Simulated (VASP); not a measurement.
RaTe: relaxation of shape and atoms at fixed volume with PBE

Crystal: RaTe.

```xyz
4
Lattice="0.0000 4.0204 4.0204 4.0204 0.0000 4.0204 8.0408 8.0408 0.0000" Properties=species:S:1:pos:R:3 pbc="T T T"
Ra   -0.1506   -0.0568   -0.1416
Ra    3.9536    4.0476   -0.0702
Te    1.9038    1.8272    1.9485
Te    6.2102    5.9769    2.0130
```

```
Program                : VASP 6.6.1
Task                   : relaxation of shape and atoms at fixed volume
Functional             : PBE
Potentials or basis    : VASP PAW PBE potentials, release 64 (Ra_sv, Te)
Cutoff                 : 600 eV
k mesh                 : 6 × 6 × 3
Occupations            : gaussian, width 0.05 eV
Spin                   : no spin polarisation
Dipole correction      : no
Further INCAR settings : ALGO = Normal; EDIFF = 1e-07; IBRION = 2; EDIFFG = -0.02; NSW = 100; ISIF = 4
```

- Energy gained by relaxing: 41.4 meV/atom
- Ionic steps: 15
- Pressure after relaxing: 0.0 GPa
- Largest force after relaxing: 0.018 eV/Å
- Band gap on the k mesh: 2.08 eV (least direct gap 2.35 eV)

Forces on the atoms (eV/Å):
```
Ra   0.015 -0.003  0.009
Ra  -0.004  0.001 -0.018
Te  -0.004  0.005  0.008
Te  -0.007 -0.004  0.000
```

Step by step:
```tsv
step	energy change (eV)	largest force (eV/Å)	pressure (GPa)	volume (Å³)
1	0.0000	0.8823	0.34	259.94
2	-0.1156	0.3943	-0.02	259.94
3	-0.1227	0.3197	-0.05	259.94
4	-0.1367	0.2378	-0.06	259.94
5	-0.1550	0.1411	-0.05	259.94
6	-0.1586	0.1042	-0.05	259.94
7	-0.1589	0.0969	-0.04	259.94
8	-0.1591	0.0960	-0.04	259.94
9	-0.1621	0.0581	-0.03	259.94
10	-0.1639	0.0406	-0.02	259.94
11	-0.1640	0.0439	-0.02	259.94
12	-0.1646	0.0471	-0.01	259.94
13	-0.1646	0.0485	-0.01	259.94
14	-0.1653	0.0267	-0.01	259.94
15	-0.1655	0.0181	-0.02	259.94
```

Final structure:
```
Ra Te
1.0
     0.00425    4.03216    4.01456
     4.00181   -0.00424    4.02368
     8.00874    8.08270   -0.00943
Ra Te
2 2
Direct
  0.98619 0.98349 0.99745
  0.99126 0.00675 0.49730
  0.23409 0.23397 0.12318
  0.23960 0.25732 0.62338
```

Levels at points of the mesh, in eV from the valence-band top:
```
           k point  band 14  band 15  band 16  band 17  band 18  band 19
(0.00, 0.00, 0.00)    -0.47    -0.28    -0.27     2.08     3.98     4.04
(0.50, 0.00, 0.00)    -0.28    -0.01     0.00     3.00     3.80     3.98
(0.00, 0.50, 0.00)    -0.28    -0.02    -0.01     3.02     3.79     3.98
(0.50, 0.50, 0.00)    -0.28    -0.01    -0.01     3.01     3.79     3.98
```

Run time: 86 min on 1 thread of Intel(R) Xeon(R) Platinum 8488C (Sapphire Rapids), on a shared host, peak memory 0.86 GiB.

Caveat: spin-orbit coupling is left out, which moves the levels of the heavy elements. A k mesh can miss the band edges.
